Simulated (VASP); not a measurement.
Set up this calculation in VASP 6.6.1, as the native input.

* Task: relaxation of cell and atoms
* Functional: PBEsol
* Potentials or basis: VASP PAW PBE potentials, release 64 (Cr_pv)
* Cutoff: 500 eV
* k mesh: 10 × 10 × 10
* Occupations: gaussian, width 0.1 eV
* Spin: no spin polarisation
* Dipole correction: no
* Further INCAR settings: ALGO = Normal; EDIFF = 1e-07; IBRION = 2; EDIFFG = -0.05; NSW = 100; ISIF = 3

The structure of Cr lies in POSCAR:

```
Cr
1.0
    0.0000000000      1.8400000000      1.8400000000
    1.8400000000      0.0000000000      1.8400000000
    1.8400000000      1.8400000000      0.0000000000
Cr
1
Direct
    0.0000000000      0.0000000000      0.0000000000
```

One way to write it, as run:

INCAR

```
  ALGO = Normal
  EDIFF = 1E-7
  EDIFFG = -0.05
  ENCUT = 500
  GGA = PS
  GGA_COMPAT = False
  IBRION = 2
  ISIF = 3
  ISMEAR = 0
  LASPH = True
  LCHARG = False
  LREAL = False
  LWAVE = False
  NELM = 120
  NELMIN = 4
  NSW = 100
  PREC = Accurate
  SIGMA = 0.1
```

KPOINTS

```
k-points
0
Gamma
  10 10 10
```

Potentials or basis: VASP PAW PBE potentials, release 64 (Cr_pv).

Run with:

```bash
$ cat potpaw_PBE.64/Cr_pv/POTCAR > POTCAR
$ mpirun -np 1 vasp_std > vasp.out
```

Results of the run:

- Relaxed volume: 11.44 Å³/atom
- Relaxed cell: a = 2.529 Å, b = 2.529 Å, c = 2.529 Å, α = 60.00°, β = 60.00°, γ = 60.00°
- Space group after relaxing (to 0.05 Å): Fm-3m (No. 225)
- Energy gained by relaxing: 64.2 meV/atom
- Ionic steps: 4
- Pressure after relaxing: -0.1 GPa
- Band gap on the k mesh: zero (band 6 reaches 13.33 eV, above the bottom of band 7 at 10.25 eV)

Caveat: the PAW data sets were made with another functional, which shifts forces and pressure a little; the run has no spin polarisation.

Wall time 46 s on 1 thread of Intel Xeon 8259CL (shared host), peak memory 0.13 GiB.
